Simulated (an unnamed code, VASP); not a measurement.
**MgSe: VASP beside the unnamed code**

```
CELL_PARAMETERS angstrom
4.17925 0.00000 0.00000
-2.08963 3.61934 0.00000
0.00000 0.00000 6.81672
ATOMIC_POSITIONS crystal
Mg 0.66667 0.33333 0.49831
Mg 0.33333 0.66667 0.99831
Se 0.66667 0.33333 0.87669
Se 0.33333 0.66667 0.37669
```

Change from the starting cell: equal xx and yy strain of -1 %.

Alike in both runs: task single point; functional PBE; k mesh 7 × 7 × 4; occupations fermi-dirac, width 0.01 eV; no spin polarisation.

```csv
,VASP,unnamed code
version,VASP 6.6.1,unnamed code
potentials or method,"VASP PAW PBE potentials, release 64 (Mg, Se), cutoff 600 eV","all-electron LAPW, scalar-relativistic"
```

VASP gave:

* gap on the k mesh at the Fermi level (eV): 2.76
* pressure (GPa): 2.1
* traceless stress, the component that is largest in VASP (GPa): -0.63
* rms of the force components (eV/Å): 0.036

Which values does the unnamed code return?

gap on the k mesh at the Fermi level (eV): 2.77; pressure (GPa): 2.2; traceless stress, the component that is largest in VASP (GPa): -0.63; rms of the force components (eV/Å): 0.036.

Atom by atom the forces differ by 0.000 eV/Å (rms over components). The unnamed code ran all-electron here, and VASP with PAW potentials.

Run times:

|  | VASP | unnamed code |
| --- | --- | --- |
| wall time | not given | 60 s |
| run on | 1 core | 1 thread |
| processor | Intel Xeon 6975P-C (Granite Rapids) | Arm Neoverse V1 |
| launch command | `mpirun -np 1 vasp_std > vasp.out` | `dft run input.yaml --threads 1 --pin off --max-ram 6144MiB --backend cpu --events-out ev --progress --plain --runs-dir out` |

Each run was timed once on a shared host, so it is rough. A time includes anything else that the run computed. The unnamed code was a development build. These times show the scale of the cost.
